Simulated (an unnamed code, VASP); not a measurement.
KCdCO3F: VASP beside the unnamed code

Contents of POSCAR:

```
KCdCO3F
1.0
    5.0918523849      0.0000000000      0.0000000000
   -2.5459261924      4.4096735176      0.0000000000
    0.0000000000      0.0000000000      4.4678697411
K Cd C O F
1 1 1 3 1
Direct
    0.0000000000      0.0000000000      0.0000000000
    0.6666666667      0.3333333333      0.5000000000
    0.3333333333      0.6666666667      0.5000000000
    0.1864134959      0.3728269919      0.5000000000
    0.1864134959      0.8135865041      0.5000000000
    0.6271730081      0.8135865041      0.5000000000
    0.6666666667      0.3333333333      0.0000000000
```

File INCAR.step1:

```
PREC = Accurate
ENCUT = 520
ISMEAR = 0
SIGMA = 0.01
LREAL = F
LASPH = T
NELM = 80
NBANDS = 34
GGA = PE
ALGO = Normal
EDIFF = 1E-4
LWAVE = T
LCHARG = F
```

File INCAR.step2:

```
PREC = Accurate
ENCUT = 520
EDIFF = 1E-7
ISMEAR = 0
SIGMA = 0.01
LREAL = F
LASPH = T
NELM = 80
ALGO = Normal
ISIF = 2
LWAVE = F
LCHARG = F
METAGGA = R2SCAN
LMIXTAU = T
NBANDS = 34
ISTART = 1
```

The input KPOINTS:

```
Automatic mesh
0
Gamma
  6 6 6
```

Input for the unnamed code:

```yaml
crystal:
  lattice:
    - [5.0918523849, 0.0, 0.0]
    - [-2.5459261924, 4.4096735176, 0.0]
    - [0.0, 0.0, 4.4678697411]
  atoms:
    - { symbol: K, position: [0.0, 0.0, 0.0] }
    - { symbol: Cd, position: [0.6666666667, 0.3333333333, 0.5] }
    - { symbol: C, position: [0.3333333333, 0.6666666667, 0.5] }
    - { symbol: O, position: [0.1864134959, 0.3728269919, 0.5] }
    - { symbol: O, position: [0.1864134959, 0.8135865041, 0.5] }
    - { symbol: O, position: [0.6271730081, 0.8135865041, 0.5] }
    - { symbol: F, position: [0.6666666667, 0.3333333333, 0.0] }
kpoints:
  mp_grid: { grid: [6, 6, 6] }
hamiltonian:
  xc: r2scan
scf:
  occupations: { method: fixed }
  n_extra_bands: 5
output:
  forces: true
  stress: true
  eigenvalues: true
```

Alike in both runs: task single point; functional r2SCAN; k mesh 6 × 6 × 6; no spin polarisation.

```csv
,VASP,unnamed code
version,VASP 6.6.1,unnamed code
potentials or method,"VASP PAW PBE potentials, release 64 (K_sv, Cd, C, O, F)","plane waves, PAW"
plane-wave cutoff (eV),520,500
occupations,"gaussian, width 0.01 eV",fixed
valence electrons in the cell,50,58
```

```tsv
	VASP	unnamed code	unnamed code less VASP
gap on the k mesh at the Fermi level (eV)	2.51	2.54	+0.032
pressure (GPa)	-2.2	-3.2	-0.98
traceless stress, the component that is largest in VASP (GPa)	0.78	1.37	+0.584
rms of the force components (eV/Å)	0.148	0.277	+0.1290
```

VASP's potentials were made for PBE, not for r2SCAN. Atom by atom the forces differ by 0.129 eV/Å (rms over components). One of these differences is far larger than is usual between the two programs; its cause wasn't traced. VASP's potentials hold 50 valence electrons a cell and the unnamed code's 58, so a difference there can come from the potentials and not from the codes.

Cost of the runs:

|  | VASP | unnamed code |
| --- | --- | --- |
| wall time | not given | 14 s |
| run on | 1 core | 2 threads |
| processor | Intel Xeon Platinum 8259CL (Skylake/Cascade Lake) | Arm Neoverse V2 |
| launch command | `mpirun -np 1 vasp_std > vasp.out` | `dft run input.yaml --threads 2 --pin off --max-ram 3686MiB --backend cpu --events-out ev --progress --plain --runs-dir out` |

Each time is that of a single run on a shared host, so it is rough. A run may also have computed things that aren't shown. The unnamed code was a development build. These times show the scale of the cost.
